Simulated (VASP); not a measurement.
Here is a VASP 6.6.1 calculation.

The input INCAR:

```
SYSTEM = GaBi2B
  PREC = Accurate
  ENCUT = 500
  EDIFF = 1E-6
  ISMEAR = -1
  SIGMA = 0.02
  LREAL = .FALSE.
  LASPH = .TRUE.
  NELM = 120
  ALGO = Normal
  ISIF = 2
  LWAVE = .FALSE.
  LCHARG = .TRUE.
  GGA = PS
  LELF = .TRUE.
  LVHAR = .TRUE.
  NBANDS = 31
  GGA_COMPAT = .FALSE.
```

File KPOINTS:

```
regular mesh
0
G
  8 8 1
  0 0 0
```

The input POSCAR:

```
GaBi2B
1.0
    4.1697656255      0.0000000000      0.0000000000
    0.0000000000      4.1697656255      0.0000000000
    0.0000000000      0.0000000000      6.0237586495
B Bi Ga
1 2 1
Direct
    0.0000000000      0.0000000000      0.0000000000
    0.0000000000      0.5000000000      0.2188854093
    0.5000000000      0.0000000000      0.7811145907
    0.5000000000      0.5000000000      0.5000000000
```

Potentials or basis: VASP PAW PBE potentials, release 64 (B, Bi_d, Ga_d).

Run with:

```sh
$ cat potpaw_PBE.64/B/POTCAR potpaw_PBE.64/Bi_d/POTCAR potpaw_PBE.64/Ga_d/POTCAR > POTCAR
$ mpirun -np 1 vasp_std > vasp.out
```

(1) What does it give for the band gap on the k mesh?

(2) Estimate the pressure.

(3) Predict the largest force.

Results:

(1) zero (bands 23 and 24 overlap by 0.09 eV).

(2) -0.6 GPa.

(3) 0.054 eV/Å.

Caveat: the k points lie up to 1.04 Å⁻¹ apart, too coarse for converged energies, forces and pressures; the PAW data sets were made with another functional, which shifts forces and pressure a little; spin-orbit coupling is left out, which moves the levels of the heavy elements.

Run time: the PBEsol single point behind this (4 atoms in its input) took 61 s of wall time on one MPI rank of Intel Xeon 8481C. The host was shared with other jobs.
